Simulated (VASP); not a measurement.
# AlN (a cell with a defect) in VASP: single point with PBEsol

Aim: the single point of AlN (a cell with a defect) with PBEsol.

Everything below comes from runs of VASP 6.6.1. Logs are shortened: lines on timing, memory, paths and dates and some standing lists are left out, and cuts for length are marked.

## (1) The cell of the first run

The cell holds a defect, 64 atoms: a = 8.755 Å, b = 8.755 Å, c = 8.755 Å, α = 90.00°, β = 90.00°, γ = 90.00°.

## (2) Single point, PBEsol

INCAR reads:

```
SYSTEM = AlN
PREC = Accurate ; ENCUT = 520
EDIFF = 1E-6 ; ISMEAR = -1
SIGMA = 0.05 ; LREAL = Auto
LASPH = .True. ; NELM = 120
ALGO = Normal ; ISIF = 2
LWAVE = .False. ; LCHARG = .True.
GGA = PS ; LELF = .True.
LVHAR = .True. ; NBANDS = 166
ISYM = -1 ; GGA_COMPAT = .False.
```

KPOINTS reads:

```
explicit points
1
Reciprocal
  0.25000000   0.25000000   0.25000000 1
```

POSCAR reads:

```
AlN
1.0
    8.7554440000      0.0000000000      0.0000000000
    0.0000000000      8.7554440000      0.0000000000
    0.0000000000      0.0000000000      8.7554440000
Al N
32 32
Direct
    0.9908820000      0.0052810000      0.0053780000
    0.9930480000      0.9980960000      0.5011140000
    0.9930460000      0.5010140000      0.9982150000
    0.4902950000      0.0010240000      0.0011350000
    0.4942080000      0.0015400000      0.4989310000
    0.4941850000      0.4988250000      0.0016390000
    0.4891500000      0.4938220000      0.4939500000
    0.9800230000      0.4803050000      0.4803830000
    0.2420040000      0.2507400000      0.9987080000
    0.2421110000      0.2515320000      0.4996380000
    0.2415010000      0.7500200000      0.9972600000
    0.2443720000      0.7458620000      0.5038890000
    0.7420760000      0.2501690000      0.9999920000
    0.7392780000      0.2460860000      0.4988670000
    0.7388970000      0.7512330000      0.0044880000
    0.7433030000      0.7521710000      0.4982450000
    0.2420050000      0.9986190000      0.2508170000
    0.2415220000      0.9971130000      0.7501170000
    0.2421110000      0.4995540000      0.2517050000
    0.2443550000      0.5037920000      0.7459530000
    0.7420720000      0.9998940000      0.2502660000
    0.7388870000      0.0043820000      0.7513460000
    0.7392360000      0.4987350000      0.2461800000
    0.7433310000      0.4981380000      0.7522950000
    0.9911710000      0.2444470000      0.2445430000
    0.9934340000      0.2514030000      0.7491780000
    0.9934100000      0.7490830000      0.2515120000
    0.9769920000      0.7698260000      0.7699650000
    0.4903830000      0.2485210000      0.2486280000
    0.4939700000      0.2477470000      0.7507630000
    0.4939820000      0.7506720000      0.2478540000
    0.4905430000      0.7552020000      0.7553150000
    0.1415080000      0.5651860000      0.5651280000
    0.1190340000      0.1248740000      0.1249480000
    0.1175230000      0.1247890000      0.6247890000
    0.1175230000      0.6246800000      0.1249220000
    0.1361980000      0.6843360000      0.6843900000
    0.6172590000      0.1249330000      0.1250370000
    0.6174150000      0.1251160000      0.6249280000
    0.6173960000      0.6248190000      0.1252030000
    0.3680610000      0.3749440000      0.1244770000
    0.3765610000      0.3715600000      0.6259120000
    0.3677370000      0.8746040000      0.1249420000
    0.3765040000      0.8770560000      0.6237080000
    0.8669820000      0.3749600000      0.1234860000
    0.8608280000      0.3731450000      0.6235360000
    0.8668770000      0.8752680000      0.1271680000
    0.8594880000      0.8784720000      0.6266410000
    0.3680760000      0.1243660000      0.3750310000
    0.3677380000      0.1248350000      0.8747120000
    0.3765910000      0.6258130000      0.3717020000
    0.3764400000      0.6236080000      0.8771660000
    0.8669740000      0.1233910000      0.3750620000
    0.8668890000      0.1270790000      0.8753570000
    0.8608020000      0.6234140000      0.3732540000
    0.8594950000      0.6265040000      0.8785900000
    0.1169640000      0.3625390000      0.3626440000
    0.1178350000      0.3771870000      0.8728900000
    0.1178490000      0.8728120000      0.3772610000
    0.1158680000      0.8868920000      0.8870220000
    0.6183020000      0.3731440000      0.3732700000
    0.6178580000      0.3748640000      0.8749080000
    0.6178550000      0.8748170000      0.3749660000
    0.6183700000      0.8769620000      0.8770840000
```

Potentials or basis: VASP PAW PBE potentials, release 64 (Al, N).

Started as:

```sh
cat potpaw_PBE.64/Al/POTCAR potpaw_PBE.64/N/POTCAR > POTCAR
mpirun -np 1 vasp_std > vasp.out
```

OUTCAR:

```text
SYSTEM = AlN
   PREC = Accurate
   ENCUT = 520
   EDIFF = 1E-6
   ISMEAR = -1
   LREAL = Auto
   LASPH = .True.
   NELM = 120
   ISIF = 2
   GGA = PS
   ISYM = -1

 ion  position               nearest neighbor table
   1  0.991  0.005  0.005-  60 1.83  34 1.86  47 1.90  54 1.90  28 2.92  25 2.96  13 3.06  21 3.06
                            17 3.07   9 3.08  26 3.11  27 3.11  11 3.13  22 3.13  15 3.13  18 3.13
   2  0.993  0.998  0.501-  59 1.89  35 1.89  53 1.91  48 1.92  16 3.07  18 3.08  27 3.09  17 3.09
                            28 3.09  26 3.10  14 3.11  21 3.11  10 3.11  25 3.11  12 3.12  22 3.12
   3  0.993  0.501  0.998-  58 1.89  36 1.89  45 1.91  56 1.92  24 3.07  11 3.08  26 3.09  28 3.09
                             9 3.09  27 3.10  23 3.11  13 3.11  19 3.11  25 3.11  20 3.12  15 3.12
   4  0.490  0.001  0.001-  43 1.88  50 1.88  38 1.89  64 1.90  32 3.04  29 3.06  31 3.08  30 3.08
                            17 3.08   9 3.08  22 3.09  15 3.09  18 3.09  11 3.09  21 3.10  13 3.10
   5  0.494  0.002  0.499-  44 1.86  39 1.88  49 1.88  63 1.89  14 3.03  21 3.07  22 3.08  29 3.08
                            30 3.08  16 3.09  17 3.10  31 3.11  10 3.11  32 3.11  18 3.12  12 3.13
   6  0.494  0.499  0.002-  52 1.86  40 1.88  41 1.88  62 1.89  23 3.03  13 3.07  15 3.08  29 3.08
                            31 3.08  24 3.09   9 3.10  30 3.11  19 3.11  32 3.11  11 3.12  20 3.13
   7  0.489  0.494  0.494-  51 1.86  42 1.86  61 1.87  19 3.03  10 3.03  29 3.04  20 3.08  12 3.08
                            23 3.08  14 3.08  30 3.11  31 3.11  16 3.17  24 3.17  32 3.24
   8  0.980  0.480  0.480-  33 1.76  55 1.88  46 1.88  57 1.89  25 2.92  14 2.95  23 2.95  19 3.05
                            10 3.05  27 3.09  26 3.09  16 3.16  24 3.16  20 3.29  12 3.29
   9  0.242  0.251  0.999-  34 1.90  50 1.90  41 1.90  58 1.90   1 3.08  25 3.08   4 3.08  26 3.08
                            29 3.09   3 3.09  30 3.10   6 3.10  19 3.11  18 3.11  17 3.12  20 3.13
  10  0.242  0.252  0.500-  57 1.89  35 1.90  49 1.91  42 1.93   7 3.03   8 3.05  19 3.07  26 3.08
                            20 3.09  29 3.09  17 3.11   5 3.11   2 3.11  30 3.11  18 3.13  25 3.13
  11  0.242  0.750  0.997-  60 1.89  36 1.91  43 1.91  52 1.93  32 3.04  28 3.06  18 3.06   3 3.08
                            20 3.08   4 3.09  17 3.11  27 3.11  31 3.11   6 3.12  19 3.13   1 3.13
  12  0.244  0.746  0.504-  33 1.90  37 1.92  59 1.92  44 1.94  51 1.95  20 3.00   7 3.08  18 3.08
                            32 3.08  19 3.09  27 3.12   2 3.12   5 3.13  31 3.13  17 3.13   8 3.29
  13  0.742  0.250  1.000-  54 1.88  45 1.89  62 1.89  38 1.90  25 3.06   1 3.06  22 3.06  23 3.06
                            24 3.07   6 3.07  30 3.08  29 3.10  21 3.10   4 3.10   3 3.11  26 3.11
  14  0.739  0.246  0.499-  39 1.87  46 1.89  61 1.89  53 1.89   8 2.95   5 3.03  22 3.06  21 3.06
                            30 3.08   7 3.08  29 3.09   2 3.11  26 3.12  23 3.13  24 3.13  25 3.13
  15  0.739  0.751  0.004-  40 1.86  56 1.88  64 1.89  47 1.89  28 2.93  31 3.02  23 3.06  21 3.06
                             6 3.08  32 3.08   4 3.09  27 3.11   3 3.12  24 3.13   1 3.13  22 3.13
[... 64 lines left out ...]
  63  0.618  0.875  0.375-  16 1.88  21 1.89   5 1.89  31 1.90
  64  0.618  0.877  0.877-  32 1.88  15 1.89  22 1.89   4 1.90

IMPORTANT INFORMATION: All symmetrisations will be switched off!
NOSYMM: (Re-)initialisation of all symmetry stuff for point group C_1.

----------------------------------------------------------------------------------------

                                     Primitive cell

  volume of cell :     671.1731

  direct lattice vectors                    reciprocal lattice vectors
     8.755444000  0.000000000  0.000000000     0.114214653  0.000000000  0.000000000
     0.000000000  8.755444000  0.000000000     0.000000000  0.114214653  0.000000000
     0.000000000  0.000000000  8.755444000     0.000000000  0.000000000  0.114214653

  length of vectors
     8.755444000  8.755444000  8.755444000     0.114214653  0.114214653  0.114214653

  position of ions in fractional coordinates (direct lattice)
     0.990882000  0.005281000  0.005378000
     0.993048000  0.998096000  0.501114000
     0.993046000  0.501014000  0.998215000
     0.490295000  0.001024000  0.001135000
     0.494208000  0.001540000  0.498931000
     0.494185000  0.498825000  0.001639000
[... 56 lines left out ...]
     0.617855000  0.874817000  0.374966000
     0.618370000  0.876962000  0.877084000

  ion indices of the primitive-cell ions
   primitive index   ion index
                 1           1
                 2           2
                 3           3
                 4           4
                 5           5
                 6           6
[... 56 lines left out ...]
                63          63
                64          64

----------------------------------------------------------------------------------------

 KPOINTS: explicit points

Read explicit list of k-points.

 Found      1 k-points:

 Following reciprocal coordinates:
            Coordinates               Weight
  0.250000  0.250000  0.250000      1.000000
   k-points           NKPTS =      1   k-points in BZ     NKDIM =      1   number of bands    NBANDS=    166
   number of dos      NEDOS =    301   number of ions     NIONS =     64
   total plane-waves  NPLWV = 343000
   dimension x,y,z NGX =    70 NGY =   70 NGZ =   70
   dimension x,y,z NGXF=   140 NGYF=  140 NGZF=  140
   ions per type =              32  32
   NGX,Y,Z   is equivalent  to a cutoff of  13.29, 13.29, 13.29 a.u.
   NGXF,Y,Z  is equivalent  to a cutoff of  26.58, 26.58, 26.58 a.u.
 SYSTEM =  AlN
   PREC   = accura    normal or accurate (medium, high low for compatibility)
   ISTART =      0    job   : 0-new  1-cont  2-samecut
   ICHARG =      2    charge: 1-file 2-atom 10-const
   ISPIN  =      1    spin polarized calculation?
   LNONCOLLINEAR =      F non collinear calculations
   LSORBIT =      F    spin-orbit coupling
   LASPH  =      T    aspherical Exc in radial PAW
   ENCUT  =  520.0 eV  38.22 Ry    6.18 a.u.  16.28 16.28 16.28*2*pi/ulx,y,z
   NELM   =    120;   NELMIN=  2; NELMDL= -5     # of ELM steps
   EDIFF  = 0.1E-05   stopping-criterion for ELM
   LREAL  =      T    real-space projection
   EDIFFG = 0.1E-04   stopping-criterion for IOM
   NSW    =      0    number of steps for IOM
   IBRION =     -1    ionic relax: 0-MD 1-quasi-New 2-CG
   NFREE  =      0    steps in history (QN), initial steepest desc. (CG)
   ISIF   =      2    stress and relaxation
   ISYM   =     -1    0-nonsym 1-usesym 2-fastsym
   POTIM  = 0.5000    time-step for ionic-motion
   TEBEG  =    0.0;   TEEND  =   0.0 temperature during run
   PSTRESS=    0.0 pullay stress
   NELECT =     256.0000    total number of electrons
   NUPDOWN=      -1.0000    fix difference up-down
   EMIN   =  10.00;   EMAX   =-10.00  energy-range for DOS
   EFERMI =   0.00;   METHOD = LEGACY
   ISMEAR =    -1;   SIGMA  =   0.05  broadening in eV -4-tet -1-fermi 0-gaus
   EFERMI_NEDOS =   21; number of points for ismear=-14 and -15
   IALGO  =     38    algorithm
   IMIX   =      4    mixing-type and parameters
     AMIX     =   0.40;   BMIX     =  1.00
     AMIX_MAG =   1.60;   BMIX_MAG =  1.00
  volume/ion in A,a.u.               =      10.49        70.77
  Fermi-wavevector in a.u.,A,eV,Ry     =   1.187253  2.243583 19.178363  1.409570
  Thomas-Fermi vector in A             =   2.323408
   LORBIT       =      0    0 simple, 1 ext, 2 COOP (PROOUT), +10 PAW based schemes
   GGA     = PS    functional components
   LHFCALC =     F    Hartree Fock is set to
   AEXX    =    0.0000 exact exchange contribution
   IVDW    =     0    specifies the selected vdW correction
   LEPSILON=     F    determine dielectric tensor
   LRPA    =     F    only Hartree local field effects (RPA)
 non-spin polarized calculation
  energy-cutoff  :      520.00
  volume of cell :      671.17
 maximum number of plane-waves:     18052
 NGX is ok and might be reduce to    70

 number of electron     255.9999967 magnetization

 Free energy of the ion-electron system (eV)
  ---------------------------------------------------
  ext. energy  EPLUGINS =         0.00000000
  ---------------------------------------------------
  free energy    TOTEN  =      -490.59435450 eV

  energy without entropy =     -490.59435446  energy(sigma->0) =     -490.59435448

 E-fermi :   8.5967     XC(G=0): -11.1012

 val. band max:        7.6793485563   @ k =   0.2500   0.2500   0.2500
 cond. band min:       9.5155295478   @ k =   0.2500   0.2500   0.2500
 fundamental gap:      1.8361809915
 Fermi energy:         8.5967066346

 k-point     1 :       0.2500    0.2500    0.2500
  band No.  band energies     occupation
      1     -10.6968      2.00000
      2      -8.8575      2.00000
      3      -8.3740      2.00000
      4      -8.3065      2.00000
      5      -8.1921      2.00000
      6      -7.8532      2.00000
[... 132 lines left out ...]
    139      11.4858      0.00000
    140      11.6766      0.00000
 [bands above 140 left out]

------------------------ aborting loop because EDIFF is reached ----------------------------------------

  FORCE on cell =-STRESS in cart. coord.  units (eV):
  Direction    XX          YY          ZZ          XY          YZ          ZX
  --------------------------------------------------------------------------------------
  -------------------------------------------------------------------------------------
  Total       15.1627631     10.2316527     10.2216746     -1.6458674      6.9837175     -1.6665569
  in kB       36.1954857     24.4242845     24.4004655     -3.9288994     16.6710411     -3.9782878
  external PRESSURE =      28.3400786 kB  Pullay stress =       0.0000000 kB

 VOLUME and BASIS-vectors are now :
 -----------------------------------------------------------------------------
  energy-cutoff  :      520.00
  volume of cell :      671.17
      direct lattice vectors                 reciprocal lattice vectors
     8.755444000  0.000000000  0.000000000     0.114214653  0.000000000  0.000000000
     0.000000000  8.755444000  0.000000000     0.000000000  0.114214653  0.000000000
     0.000000000  0.000000000  8.755444000     0.000000000  0.000000000  0.114214653

 POSITION                                       TOTAL-FORCE (eV/Angst)
 -----------------------------------------------------------------------------------
      8.67561      0.04624      0.04709        -0.002083     -0.000205     -0.000397
      8.69458      8.73877      4.38748         0.006056     -0.004309      0.004881
      8.69456      4.38660      8.73982         0.008442      0.003586     -0.003115
      4.29275      0.00897      0.00994         0.007615     -0.000233     -0.000727
      4.32701      0.01348      4.36836         0.004607      0.006225     -0.005531
      4.32681      4.36743      0.01435         0.003777     -0.004520      0.004012
[... 56 lines left out ...]
      5.40959      7.65941      3.28299        -0.009783      0.002370     -0.003032
      5.41410      7.67819      7.67926         0.010575      0.004434      0.002990
 -----------------------------------------------------------------------------------
    total drift:                                0.001041     -0.010480     -0.007377

  FREE ENERGIE OF THE ION-ELECTRON SYSTEM (eV)
  ---------------------------------------------------
  free  energy   TOTEN  =      -490.5943545045 eV

  energy  without entropy=     -490.5943544627  energy(sigma->0) =     -490.59435448
```

Run time: 3.5 min. Hardware: 1 thread of Intel Xeon Platinum 8559C (Emerald Rapids), shared host; peak memory 0.68 GiB.

What came out:

| Property | Result |
| --- | --- |
| Free energy | -490.5944 eV |
| Pressure | 2.8 GPa |
| Largest force | 0.067 eV/Å |
| Band gap on the k mesh | 1.84 eV |

Forces on the atoms (eV/Å):
```
Al  -0.002  0.000  0.000
Al   0.006 -0.004  0.005
Al   0.008  0.004 -0.003
Al   0.008  0.000 -0.001
Al   0.005  0.006 -0.006
Al   0.004 -0.005  0.004
Al  -0.004 -0.003 -0.003
Al  -0.009 -0.027 -0.023
Al  -0.008 -0.005  0.000
Al  -0.006  0.000  0.004
Al  -0.009  0.001 -0.009
Al   0.010  0.012 -0.012
Al  -0.003 -0.005 -0.003
Al  -0.004  0.005 -0.003
Al  -0.007  0.009  0.003
Al   0.000 -0.014 -0.014
Al  -0.008 -0.001 -0.005
Al  -0.011 -0.007  0.002
Al  -0.003  0.002 -0.005
Al   0.003 -0.005  0.002
Al  -0.002 -0.002 -0.004
Al  -0.006  0.003  0.008
Al  -0.001  0.000  0.006
Al  -0.002 -0.015 -0.015
Al  -0.004 -0.006 -0.005
Al  -0.001 -0.001 -0.004
Al   0.000 -0.006  0.001
Al  -0.033  0.023  0.020
Al   0.003  0.000 -0.002
Al   0.009 -0.005  0.006
Al   0.006  0.002 -0.003
Al   0.009  0.001  0.004
N    0.033 -0.049 -0.032
N    0.004  0.005  0.006
N    0.002  0.002 -0.003
N    0.000 -0.003  0.003
N    0.034  0.024  0.027
N    0.001  0.004  0.003
N   -0.005  0.002 -0.002
N   -0.003 -0.002  0.003
N    0.005  0.002  0.001
N   -0.008  0.007  0.004
N    0.003  0.001  0.005
N   -0.016 -0.012 -0.012
N   -0.004  0.001  0.005
N   -0.002  0.003 -0.009
N   -0.001  0.003 -0.002
N    0.005 -0.005  0.011
N    0.005 -0.001  0.004
N    0.002  0.005  0.001
N   -0.004  0.005  0.002
N   -0.010 -0.012 -0.013
N   -0.002  0.003  0.001
N   -0.002 -0.003  0.004
N   -0.005 -0.007 -0.002
N    0.006  0.015 -0.004
N    0.002  0.021  0.024
N    0.008  0.008  0.001
N    0.006  0.000  0.010
N    0.002  0.017  0.016
N    0.008  0.002  0.001
N   -0.012 -0.002  0.004
N   -0.010  0.002 -0.003
N    0.011  0.004  0.003
```

Stress tensor (GPa, compression positive):
```
 3.62 -0.39 -0.40
-0.39  2.44  1.67
-0.40  1.67  2.44
```

Levels at points of the mesh, in eV from the valence-band top:
```csv
k point,band 125,band 126,band 127,band 128,band 129,band 130,band 131,band 132
"(0.25, 0.25, 0.25)",-1.61,-1.41,-0.41,0.00,1.84,2.02,2.17,2.22
```

Caveat: the PAW data sets were made with another functional, which shifts forces and pressure a little.
